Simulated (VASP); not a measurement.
Set up this calculation in VASP 6.6.1, as the native input.

* Task: relaxation of cell and atoms
* Functional: PBE
* Potentials or basis: VASP PAW PBE potentials, release 64 (Be, Zn, O)
* Cutoff: 600 eV
* k mesh: 3 × 3 × 3
* Occupations: gaussian, width 0.15 eV
* Spin: no spin polarisation
* Dipole correction: no
* Further INCAR settings: ALGO = Normal; EDIFF = 1e-07; IBRION = 2; EDIFFG = -0.08; NSW = 36; ISIF = 3

The structure of Be2ZnO3 lies in POSCAR:

```
Be2ZnO3
1.0
    3.8033273100      0.0000000000      0.0000000000
    0.0000000000      3.8033273100      0.0000000000
    0.0000000000      0.0000000000      4.1787776900
Be Zn O
2 1 3
Direct
    0.5000000000      0.0000000000      0.5000000000
    0.0000000000      0.5000000000      0.5000000000
    0.0000000000      0.0000000000      0.5000000000
    0.5000000000      0.5000000000      0.0000000000
    0.0000000000      0.0000000000      0.8405881400
    0.0000000000      0.0000000000      0.1594118600
```

The cell was generated, and may not be a known phase.

One way to write it, as run:

INCAR

```
  PREC = Accurate
  ENCUT = 600
  EDIFF = 1E-7
  ISMEAR = 0
  SIGMA = 0.15
  LREAL = False
  LASPH = True
  NELM = 120
  ALGO = Normal
  ISIF = 3
  LWAVE = False
  LCHARG = False
  GGA = PE
  IBRION = 2
  NSW = 36
  EDIFFG = -0.08
  GGA_COMPAT = False
  NELMIN = 4
```

KPOINTS

```
regular mesh
0
Gamma
  3 3 3
```

Potentials or basis: VASP PAW PBE potentials, release 64 (Be, Zn, O).

Run with:

```console
$ cat potpaw_PBE.64/Be/POTCAR potpaw_PBE.64/Zn/POTCAR potpaw_PBE.64/O/POTCAR > POTCAR
$ mpirun -np 1 vasp_std > vasp.out
```

It gave:

The relaxed volume is 16.57 Å³/atom. The relaxed cell is a = 4.298 Å, b = 4.298 Å, c = 5.383 Å, α = 90.00°, β = 90.00°, γ = 90.00° and the space group after relaxing (to 0.1 Å) is P4/mmm (No. 123). The pressure after relaxing is 0.0 GPa, the largest force after relaxing is 0.021 eV/Å and the band gap on the k mesh is zero (bands 17 and 18 overlap by 0.16 eV).

Caveat: the k points lie up to 0.49 Å⁻¹ apart in the final cell; the volume moved by over 15 % at a fixed basis, so the end points are rough; semilocal functionals underestimate gaps, and a narrow one can read as zero.

It took 7.6 min on 1 thread of Intel Xeon 8481C, on a shared host, peak memory 0.18 GiB.
